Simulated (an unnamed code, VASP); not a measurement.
# PtS2 in VASP and in the unnamed code

```xyz
3
Lattice="3.5432 0.0000 0.0000 -1.7716 3.0685 0.0000 0.0000 0.0000 5.0388" Properties=species:S:1:pos:R:3 pbc="T T T"
Pt    0.0000    0.0000    0.0000
S     0.0000    2.0457    1.1097
S     1.7716    1.0228    3.7791
```

Alike in both runs: task single point; functional PBE; k mesh 12 × 12 × 8; occupations gaussian, width 0.05 eV; no spin polarisation.

```csv
,VASP,unnamed code
version,VASP 6.6.1,unnamed code
potentials or method,"VASP PAW PBE potentials, release 64 (Pt, S)","scalar-relativistic, plane waves, PAW"
plane-wave cutoff (eV),520,420
valence electrons in the cell,22,30
```

```csv
,VASP,unnamed code,unnamed code less VASP
gap on the k mesh at the Fermi level (eV),0.70,0.70,-0.007
least direct gap on the mesh (eV),0.87,0.86,-0.009
pressure (GPa),7.8,8.3,+0.49
"traceless stress, the component that is largest in VASP (GPa)",-1.23,-1.40,-0.164
rms of the force components (eV/Å),0.685,0.694,+0.0088
```

Atom by atom the forces differ by 0.020 eV/Å (rms over components). VASP's potentials hold 22 valence electrons a cell and the unnamed code's 30, so a difference there can come from the potentials and not from the codes.

Spin-orbit coupling is off throughout.

Cost of the runs:

|  | VASP | unnamed code |
| --- | --- | --- |
| wall time | not given | 12 s |
| run on | 1 core | 1 thread |
| processor | AMD EPYC 9R45 (Zen 5) | AMD EPYC 7R43 (Zen 3) |
| launch command | `mpirun -np 1 vasp_std > vasp.out` | `dft run input.yaml --threads 1 --pin off --max-ram 2560MiB --backend cpu --events-out ev --progress --plain --runs-dir out` |

Each run was timed once on a host shared with other jobs, which can slow it. A run may also have computed things that aren't shown. The unnamed code was a development build. These times show the scale of the cost.
